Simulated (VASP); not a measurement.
A run of VASP 6.6.1:

INCAR

```
PREC = Accurate
ENCUT = 520
EDIFF = 1E-6
ISMEAR = -1
SIGMA = 0.01
LREAL = F
LASPH = T
NELM = 120
ALGO = Normal
ISIF = 2
LWAVE = F
LCHARG = T
GGA = PE
LELF = T
LVHAR = T
NELECT = 186.0
NBANDS = 108
GGA_COMPAT = F
```

The input KPOINTS:

```
regular mesh
0
Gamma
  1 1 1
```

File POSCAR:

```
Zr6SnO16
1.0
   -3.6208091400      3.6208091400      5.2841687500
    3.6208091400     -3.6208091400      5.2841687500
    3.6208091400      3.6208091400     -5.2841687500
Zr Sn O
6 1 16
Direct
    0.0293013738     -0.0157979379     -0.0118564659
    0.0241139130      0.4742449299      0.5333132527
    0.5205789137     -0.0027037081      0.5481403253
    0.5227061053      0.5446262057      0.0582420923
    0.0290158573      0.0067640630      0.5370405964
    0.5334200493     -0.0059944640      0.0182611117
   -0.0092850007      0.4875607126      0.0233750238
    0.3070721228      0.1238416695      0.0594481763
    0.3602660803      0.6608918404      0.7795267276
    0.8960251311      0.1485470412      0.7479183230
    0.8498933822      0.7174130494      0.1687125657
    0.2104542347      0.3399222574      0.7515880829
    0.2099174467      1.0146795558      0.3163201803
    0.6672575157      0.3796600589      0.2043566704
    0.7006200290      0.9411987135      0.8353802653
    0.3232941471     -0.0471128388      0.6576176506
    0.3399621759      0.6221913574      0.2411226238
    0.8575702801      0.1450865782      0.3355212752
    0.9477883203      0.6103283900      0.8153279794
    0.0562808822      0.3587333059      0.2326890116
   -0.0411287946      0.7768300885      0.6008482955
    0.6118253801      0.3320214852      0.7868861323
    0.5755536897      0.8913951096      0.2656007160
```

Potentials or basis: VASP PAW PBE potentials, release 64 (Zr_sv, Sn_d, O).

Run with:

```bash
$ cat potpaw_PBE.64/Zr_sv/POTCAR potpaw_PBE.64/Sn_d/POTCAR potpaw_PBE.64/O/POTCAR > POTCAR
$ mpirun -np 1 vasp_gam > vasp.out
```

Hardware: 1 thread of Intel(R) Xeon(R) Processor (Emerald Rapids), on a shared host.

Problem. How long does it take, and how much memory?

Solution. Wall time 89 s on 1 thread of Intel(R) Xeon(R) Processor (Emerald Rapids) (shared host), peak memory 0.41 GiB. Counts: scf iterations 17, k points 1.
